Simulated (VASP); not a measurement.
TaSi6:

```
CELL_PARAMETERS angstrom
2.38527 1.37713 6.81646
-2.38527 1.37713 6.81646
0.00000 -2.75427 6.81646
ATOMIC_POSITIONS crystal
Ta 0.00000 0.00000 0.00000
Si 0.28571 0.28571 0.28571
Si 0.57143 0.57143 0.57143
Si 0.85714 0.85714 0.85714
Si 0.14286 0.14286 0.14286
Si 0.42857 0.42857 0.42857
Si 0.71429 0.71429 0.71429
```

- Program: VASP 6.6.1
- Task: relaxation of cell and atoms
- Functional: PBE
- Potentials or basis: VASP PAW PBE potentials, release 64 (Ta_pv, Si)
- Cutoff: 600 eV
- k mesh: 6 × 6 × 6
- Occupations: gaussian, width 0.1 eV
- Spin: no spin polarisation

At the start: pressure -16.2 GPa; volume 19.19 Å³/atom.

Task: Where does the relaxation end?

Result: Over 16 steps the energy falls by 310.1 meV/atom and the volume is 15.19 Å³/atom (-20.9 %); space group R-3m (No. 166, to 0.1 Å) before and after.

Step by step:
```csv
step,energy change (eV),largest force (eV/Å),pressure (GPa),volume (Å³)
1,0.0000,0.6732,-16.17,134.35
2,-1.8201,0.6631,6.04,100.08
3,-1.9063,0.7193,0.22,104.84
4,-1.9550,0.6480,0.33,104.73
5,-2.0695,0.3657,1.15,104.40
6,-2.0202,0.9274,4.71,103.72
7,-2.1047,0.3236,2.09,104.17
8,-2.1404,0.2219,0.45,105.72
9,-2.1511,0.1311,-1.07,107.29
10,-2.1579,0.1261,-0.50,106.82
11,-2.1596,0.1271,-0.04,106.45
12,-2.1627,0.1243,0.08,106.29
13,-2.1678,0.1182,0.49,105.83
14,-2.1681,0.1172,0.64,105.67
15,-2.1701,0.0748,0.23,105.98
16,-2.1708,0.0306,-0.21,106.32
```

Final structure:
```xyz
7
Lattice="2.1896 1.2642 6.4017 -2.1896 1.2642 6.4017 0.0000 -2.5283 6.4017" Properties=species:S:1:pos:R:3 pbc="T T T"
Ta    0.0000    0.0000    0.0000
Si    0.0000    0.0000    5.4170
Si    0.0000    0.0000   11.3118
Si    0.0000    0.0000   16.4530
Si    0.0000    0.0000    2.7520
Si    0.0000    0.0000    7.8932
Si    0.0000    0.0000   13.7880
```

Caveat: the volume moved by over 15 % at a fixed basis, so the end points are rough; the highest band is partly filled, so the run has too few bands.

Cost: the PBE cell relaxation behind this (7 atoms in its input) took 33 min on one MPI rank of Intel Xeon Platinum 8488C (Sapphire Rapids). The command was `mpirun -np 1 vasp_std > vasp.out`. The host was shared, so the time is rough.
